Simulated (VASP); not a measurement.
A run of VASP 6.6.1 is set up as follows.

The input INCAR:

```
SYSTEM = Cr
PREC = Accurate ; ENCUT = 520
EDIFF = 1E-7 ; ISMEAR = -1
SIGMA = 0.1 ; LREAL = .FALSE.
LASPH = .TRUE. ; NELM = 60
ALGO = Normal ; ISIF = 2
LWAVE = .FALSE. ; LCHARG = .FALSE.
GGA = PS ; NBANDS = 19
```

Contents of KPOINTS:

```
Automatic mesh
0
G
  24 24 12
  0 0 0
```

File POSCAR:

```
Cr
1.0
    2.4603196535      0.0000000000      0.0000000000
   -1.2301598267      2.1306993214      0.0000000000
    0.0000000000      0.0000000000      4.3858709536
Cr
2
Direct
    0.3333333333      0.6666666667      0.2500000000
    0.6666666667      0.3333333333      0.7500000000
```

Potentials or basis: VASP PAW PBE potentials, release 64 (Cr_pv).

Run with:

```console
$ cat potpaw_PBE.64/Cr_pv/POTCAR > POTCAR
$ mpirun -np 1 vasp_std > vasp.out
```

Problem. Estimate the pressure.

Solution. -0.5 GPa.

Problem. Predict the band gap on the k mesh.

Solution. Zero (band 12 reaches 11.70 eV, above the bottom of band 13 at 10.36 eV).

Stress tensor (GPa, compression positive):
```
-0.50  0.00  0.00
 0.00 -0.50  0.00
 0.00  0.00 -0.42
```

Caveat: the PAW data sets were made with another functional, which shifts forces and pressure a little; the run has no spin polarisation. Spin polarisation is off, so any magnetic state and its effect on volume and gap are missing.

Cost: the PBEsol single point behind this (2 atoms in its input) took 1.7 min (wall time) on one MPI rank of Intel Xeon 6975P-C. The host was shared with other jobs, which can slow a run.
